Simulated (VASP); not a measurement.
# BN (R3m) in VASP: notebook, part 2 of 2

VASP 6.6.1.

## Step 4: Single point, PBEsol (strained cell)

Input file INCAR:

```
PREC     = Accurate       # precision mode
ENCUT    = 600            # plane-wave cutoff, eV
EDIFF    = 1E-6           # SCF threshold, eV
ISMEAR   = 0              # smearing method
SIGMA    = 0.02           # smearing width, eV
LREAL    = F              # projectors in reciprocal space
LASPH    = T              # aspherical terms in the spheres
NELM     = 120            # most SCF steps
ALGO     = Normal         # electronic algorithm
ISIF     = 2              # what is computed and relaxed
LWAVE    = F              # write WAVECAR
LCHARG   = F              # write CHGCAR
GGA      = PS             # functional
NBANDS   = 11             # bands
GGA_COMPAT= F
```

Input file KPOINTS:

```
regular mesh
0
Gamma
  9 9 9
```

Input file POSCAR:

```
BN
1.0
    0.0210562510      1.7965665120      1.7965665120
    1.7965665120      0.0210562510      1.7965665120
    1.7965665120      1.7965665120      0.0210562510
B N
1 1
Direct
    0.0001999443      0.0001999443      0.0001999443
    0.2498000557      0.2498000557      0.2498000557
```

Potentials or basis: VASP PAW PBE potentials, release 64 (B, N).

Run with:

```sh
cat potpaw_PBE.64/B/POTCAR potpaw_PBE.64/N/POTCAR > POTCAR
mpirun -np 1 vasp_std > vasp.out
```

OUTCAR:

```text
PREC = Accurate
   ENCUT = 600
   EDIFF = 1E-6
   ISMEAR = 0
   LREAL = F
   LASPH = T
   NELM = 120
   ISIF = 2
   GGA = PS

 ion  position               nearest neighbor table
   1  0.000  0.000  0.000-   2 1.54   2 1.54   2 1.54   2 1.56
   2  0.250  0.250  0.250-   1 1.54   1 1.54   1 1.54   1 1.56

  LATTYP: Found a trigonal (rhomboedric) cell.
 ALAT       =     2.5408159772
 COS(alpha) =     0.5116851298

  Lattice vectors:

 A1 = (   0.0210562510,   1.7965665120,   1.7965665120)
[... 521 lines left out ...]

------------------------ aborting loop because EDIFF is reached ----------------------------------------

  FORCE on cell =-STRESS in cart. coord.  units (eV):
  Direction    XX          YY          ZZ          XY          YZ          ZX
  --------------------------------------------------------------------------------------
  -------------------------------------------------------------------------------------
  Total        0.8538445      0.8538445      0.8538445     -0.4083968     -0.4083968     -0.4083968
  in kB      120.0693348    120.0693348    120.0693348    -57.4295756    -57.4295756    -57.4295756
  external PRESSURE =     120.0693348 kB  Pullay stress =       0.0000000 kB

 VOLUME and BASIS-vectors are now :
 -----------------------------------------------------------------------------
  energy-cutoff  :      600.00
  volume of cell :       11.39
      direct lattice vectors                 reciprocal lattice vectors
     0.021056251  1.796566512  1.796566512    -0.283249840  0.279968532  0.279968532
     1.796566512  0.021056251  1.796566512     0.279968532 -0.283249840  0.279968532
     1.796566512  1.796566512  0.021056251     0.279968532  0.279968532 -0.283249840

 POSITION                                       TOTAL-FORCE (eV/Angst)
 -----------------------------------------------------------------------------------
      0.00072      0.00072      0.00072         0.002813      0.002813      0.002813
      0.90282      0.90282      0.90282        -0.002813     -0.002813     -0.002813
 -----------------------------------------------------------------------------------
    total drift:                                0.000008      0.000008      0.000008

  FREE ENERGIE OF THE ION-ELECTRON SYSTEM (eV)
  ---------------------------------------------------
  free  energy   TOTEN  =       -18.3301887795 eV

  energy  without entropy=      -18.3301887795  energy(sigma->0) =      -18.33018878
```

OSZICAR:

```text
N       E                     dE             d eps       ncg     rms          rms(c)
DAV:   1     0.153900511870E+02    0.15390E+02   -0.53767E+03  1913   0.816E+02
DAV:   2    -0.186812695776E+02   -0.34071E+02   -0.32937E+02  2227   0.194E+02
DAV:   3    -0.193353598933E+02   -0.65409E+00   -0.65296E+00  2215   0.225E+01
DAV:   4    -0.193361484401E+02   -0.78855E-03   -0.78853E-03  2029   0.871E-01
DAV:   5    -0.193361491176E+02   -0.67751E-06   -0.67749E-06  2200   0.255E-02    0.675E+00
DAV:   6    -0.184470165414E+02    0.88913E+00   -0.26504E+00  2042   0.998E+00    0.336E+00
DAV:   7    -0.183515206373E+02    0.95496E-01   -0.11608E-01  2155   0.271E+00    0.190E+00
DAV:   8    -0.183301606364E+02    0.21360E-01   -0.34597E-02  2128   0.130E+00    0.199E-01
DAV:   9    -0.183301689698E+02   -0.83335E-05   -0.81204E-04  2005   0.256E-01    0.835E-02
DAV:  10    -0.183301869635E+02   -0.17994E-04   -0.62652E-05  2086   0.752E-02    0.138E-02
DAV:  11    -0.183301886993E+02   -0.17359E-05   -0.36917E-06  2117   0.154E-02    0.825E-03
DAV:  12    -0.183301887795E+02   -0.80203E-07   -0.81984E-07   992   0.657E-03
   1 F= -.18330189E+02 E0= -.18330189E+02  d E =-.169248E-50
```

Wall time 9.3 s (1 thread of AMD EPYC 7R43 (Zen 3), shared host); peak memory 0.09 GiB.

Results:

| Quantity | Value |
| --- | --- |
| Free energy | -18.3302 eV |
| Pressure | 12.0 GPa |
| Largest force | 0.005 eV/Å |
| Band gap on the k mesh | 4.43 eV (least direct gap 8.51 eV) |

Forces in eV/Å, atoms in the order of the input:
```
B    0.003  0.003  0.003
N   -0.003 -0.003 -0.003
```

Stress tensor (GPa, compression positive):
```
12.01 -5.74 -5.74
-5.74 12.01 -5.74
-5.74 -5.74 12.01
```

Caveat: the cell differs from its parent crystal (strained cell); the cell stands under pressure; the PAW data sets were made with another functional, which shifts forces and pressure a little. A k mesh can miss the band edges.

## Step 5: Single point, PBEsol

Input file INCAR:

```
ALGO = Normal
EDIFF = 1E-6
ENCUT = 600
GGA = PS
GGA_COMPAT = False
ISIF = 2
ISMEAR = 0
LASPH = True
LCHARG = False
LREAL = False
LWAVE = False
NBANDS = 11
NELM = 120
PREC = Accurate
SIGMA = 0.01
```

Input file KPOINTS:

```
k-points
0
Gamma
  9 9 9
```

POSCAR is that of step 4.

Run with:

```sh
cat potpaw_PBE.64/B/POTCAR potpaw_PBE.64/N/POTCAR > POTCAR
mpirun -np 1 vasp_std > vasp.out
```

It took 14 s on 1 thread of AMD EPYC 7R43 (Zen 3), shared host; peak memory 0.09 GiB.

The run converged. Its results:

| Item | Value |
| --- | --- |
| Free energy | -18.3302 eV |
| Pressure | 12.0 GPa |
| Largest force | 0.005 eV/Å |
| Band gap on the k mesh | 4.43 eV (least direct gap 8.51 eV) |

Forces in eV/Å, atoms in the order of the input:
```
B    0.003  0.003  0.003
N   -0.003 -0.003 -0.003
```

Stress tensor (GPa, compression positive):
```
12.01 -5.74 -5.74
-5.74 12.01 -5.74
-5.74 -5.74 12.01
```

Levels at points of the mesh, in eV from the valence-band top:
```
           k point  band 2  band 3  band 4  band 5  band 6  band 7
(0.00, 0.00, 0.00)   -0.13    0.00    0.00    8.51    9.04    9.04
```

Caveat: the cell stands under pressure; the PAW data sets were made with another functional, which shifts forces and pressure a little. A k mesh can miss the band edges.

## Step 6: Single point, PBEsol

Input file INCAR:

```
SYSTEM = BN
PREC = Accurate
ENCUT = 600
EDIFF = 1E-6
ISMEAR = 0
SIGMA = 0.01
LREAL = .False.
LASPH = .True.
NELM = 120
ALGO = Normal
ISIF = 2
LWAVE = .False.
LCHARG = .True.
GGA = PS
LELF = .True.
LVHAR = .True.
NBANDS = 11
GGA_COMPAT = .False.
```

Input file KPOINTS:

```
regular mesh
0
Gamma
  9 9 9
  0 0 0
```

POSCAR is that of step 5.

Potentials or basis: VASP PAW PBE potentials, release 64 (B, N).

Run with:

```sh
cat potpaw_PBE.64/B/POTCAR potpaw_PBE.64/N/POTCAR > POTCAR
mpirun -np 1 vasp_std > vasp.out
```

Wall time 19 s (1 thread of AMD EPYC 7R43 (Zen 3), shared host); peak memory 0.08 GiB.

It converged, with:

```
Free energy            : -18.3302 eV
Pressure               : 12.0 GPa
Largest force          : 0.005 eV/Å
Band gap on the k mesh : 4.43 eV (least direct gap 8.51 eV)
```

Forces in eV/Å, atoms in the order of the input:
```
B    0.003  0.003  0.003
N   -0.003 -0.003 -0.003
```

Stress tensor (GPa, compression positive):
```
12.01 -5.74 -5.74
-5.74 12.01 -5.74
-5.74 -5.74 12.01
```

Levels at points of the mesh, in eV from the valence-band top:
| k point | band 2 | band 3 | band 4 | band 5 | band 6 | band 7 |
| --- | --- | --- | --- | --- | --- | --- |
| (0.00, 0.00, 0.00) | -0.13 | 0.00 | 0.00 | 8.51 | 9.04 | 9.04 |

Caveat: the cell stands under pressure; the PAW data sets were made with another functional, which shifts forces and pressure a little.

## Step 7: Summary

| cell | smearing | gap on the mesh (eV) | pressure (GPa) |
| --- | --- | --- | --- |
| a = 2.542 Å, angles 59.2°, 2 atoms | gaussian 0.02 eV | 4.43 | 11.8 |
| a = 2.541 Å, angles 59.2°, 2 atoms | gaussian 0.02 eV | 4.43 | 12.0 |
| a = 2.541 Å, angles 59.2°, 2 atoms | gaussian 0.01 eV | 4.43 | 12.0 |

Alike in all rows: task single point; level PBEsol; potentials or basis VASP PAW PBE potentials, release 64 (B, N); no spin polarisation; k mesh 9 × 9 × 9; cutoff (eV) 600.

Caveats: the cell stands under pressure; the PAW data sets were made with another functional, which shifts forces and pressure a little.

Total energies depend on the potentials used, so only differences within one code and one set of settings carry meaning.
